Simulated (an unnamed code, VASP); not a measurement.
**Two plane-wave programs on Hg2SeO**

The input POSCAR:

```
Hg2SeO
1.0
    4.1159348524      0.0000000000      0.0000000000
    0.0000000000      4.1159348524      0.0000000000
    0.0000000000      0.0000000000      5.5654484370
O Hg Se
1 2 1
Direct
    0.0000000000      0.0000000000      0.0000000000
    0.0000000000      0.5000000000      0.8050886550
    0.5000000000      0.0000000000      0.1949113450
    0.5000000000      0.5000000000      0.5000000000
```

The input INCAR.step1:

```
SYSTEM = Hg2SeO
PREC = Accurate ; ENCUT = 520
ISMEAR = -1 ; SIGMA = 0.02
LREAL = .False. ; LASPH = .True.
NELM = 60 ; NBANDS = 26
GGA = PE ; ALGO = Normal
EDIFF = 1E-4 ; LWAVE = .True.
LCHARG = .False.
```

The input INCAR.step2:

```
SYSTEM = Hg2SeO
PREC = Accurate ; ENCUT = 520
EDIFF = 1E-6 ; ISMEAR = -1
SIGMA = 0.02 ; LREAL = .False.
LASPH = .True. ; NELM = 60
ALGO = Normal ; ISIF = 2
LWAVE = .False. ; LCHARG = .False.
METAGGA = R2SCAN ; LMIXTAU = .True.
NBANDS = 26 ; ISTART = 1
```

The input KPOINTS:

```
regular mesh
0
Gamma
  6 6 4
  0 0 0
```

Input for the unnamed code:

```yaml
crystal:
  lattice:
    - [4.1159348524, 0.0, 0.0]
    - [0.0, 4.1159348524, 0.0]
    - [0.0, 0.0, 5.565448437]
  atoms:
    - { symbol: O, position: [0.0, 0.0, 0.0] }
    - { symbol: Hg, position: [0.0, 0.5, 0.805088655] }
    - { symbol: Se, position: [0.5, 0.5, 0.5] }
    - { symbol: Hg, position: [0.5, 0.0, 0.194911345] }
kpoints:
  mp_grid: { grid: [6, 6, 4] }
hamiltonian:
  xc: r2scan
scf:
  occupations: { method: fermi_dirac, width: 0.02 }
  n_extra_bands: 5
output:
  forces: true
  stress: true
  eigenvalues: true
```

Alike in both runs: task single point; functional r2SCAN; k mesh 6 × 6 × 4; occupations fermi-dirac, width 0.02 eV; no spin polarisation.

```csv
,VASP,unnamed code
version,VASP 6.6.1,unnamed code
potentials or method,"VASP PAW PBE potentials, release 64 (O, Hg, Se)","plane waves, PAW"
plane-wave cutoff (eV),520,500
valence electrons in the cell,36,62
```

|  | VASP | unnamed code | unnamed code less VASP |
| --- | --- | --- | --- |
| pressure (GPa) | -1.4 | -1.9 | -0.51 |
| rms of the force components (eV/Å) | 0.027 | 0.010 | -0.0172 |

VASP's potentials were made for PBE, not for r2SCAN. With one functional, cell and mesh, what is left measures potentials, basis and numerics. VASP's potentials hold 36 valence electrons a cell and the unnamed code's 62, so a difference there can come from the potentials and not from the codes.

Neither program's run includes spin-orbit coupling.

How long it took:

- unnamed code: 9.8 s of wall time on 2 threads of an Arm Neoverse V2, started by `dft run input.yaml --threads 2 --pin off --max-ram 2764MiB --backend cpu --events-out ev --progress --plain --runs-dir out`.

Each run was timed once on a host shared with other jobs, which can slow it. A time includes anything else that the run computed. The unnamed code was a development build.
